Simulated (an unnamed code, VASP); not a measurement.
# Two plane-wave programs on La2SF2

The input INCAR:

```
SYSTEM = La2SF2
PREC = Accurate
ENCUT = 600
EDIFF = 1E-6
ISMEAR = -1
SIGMA = 0.0138
LREAL = .False.
LASPH = .True.
NELM = 200
ALGO = Normal
ISIF = 2
LWAVE = .False.
LCHARG = .False.
GGA = PE
NBANDS = 29
GGA_COMPAT = .False.
LMAXMIX = 6
```

File KPOINTS:

```
regular mesh
0
Gamma
  9 9 5
  0 0 0
```

POSCAR

```
La2SF2
1.0
    4.1811660000      0.0000000000      0.0000000000
   -2.0905830000      3.6210000000      0.0000000000
    0.0000000000      0.0000000000      7.1655010000
F La S
2 2 1
Direct
    0.6667000000      0.3333000000      0.6287000000
    0.3333000000      0.6667000000      0.3713000000
    0.6666700000      0.3333300000      0.2792900000
    0.3333300000      0.6666700000      0.7207100000
    0.0000000000      0.0000000000      0.0000000000
```

Input for the unnamed code:

```yaml
crystal:
  lattice:
    - [4.181166, 0.0, 0.0]
    - [-2.090583, 3.621, 0.0]
    - [0.0, 0.0, 7.165501]
  atoms:
    - { symbol: F, position: [0.6667, 0.3333, 0.6287] }
    - { symbol: F, position: [0.3333, 0.6667, 0.3713] }
    - { symbol: La, position: [0.66667, 0.33333, 0.27929] }
    - { symbol: La, position: [0.33333, 0.66667, 0.72071] }
    - { symbol: S, position: [0.0, 0.0, 0.0] }
  symmetry: { tolerance: 0.0003 }
kpoints:
  mp_grid: { grid: [9, 9, 5], shift: [0, 0, 0] }
magnetization:
  spin_polarized: false
scf:
  occupations: { method: fermi_dirac, width: 0.0138 }
  lower_state_search: "off"
  max_iter: 200
hamiltonian:
  pseudopotentials: { kind: paw }
  xc: pbe
basis:
  ecutwfc: 420
  fft_grid_basis: typed
output:
  forces: true
  stress: true
  eigenvalues: true
  bader: true
  populations: true
  elf: true
  write_potential: true
  volumetric_format: npy
  dos:
    e_range: [-12, 8]
    de: 0.05
    projected: { site_lists: { F: [F], La: [La], S: [S] } }
checkpoint:
  read: saved_state
```

Alike in both runs: task single point; functional PBE; k mesh 9 × 9 × 5; occupations fermi-dirac, width 0.0138 eV; no spin polarisation.

```csv
,VASP,unnamed code
version,VASP 6.6.1,unnamed code
potentials or method,"VASP PAW PBE potentials, release 64 (F, La, S)",PAW plane waves
plane-wave cutoff (eV),600,420
valence electrons in the cell,42,42
```

VASP gave:

- pressure (GPa): -2.4
- traceless stress, the component that is largest in VASP (GPa): -2.08
- rms of the force components (eV/Å): 0.356

Problem. Which values does the unnamed code return?

Solution. Pressure (GPa): -2.1; traceless stress, the component that is largest in VASP (GPa): -2.09; rms of the force components (eV/Å): 0.358.

Atom by atom the forces differ by 0.002 eV/Å (rms over components). The functional is the same, so the differences come from potentials, cutoffs and numerics. The unnamed code's warnings: structure snapped to symmetry.

Spin-orbit coupling is off throughout.
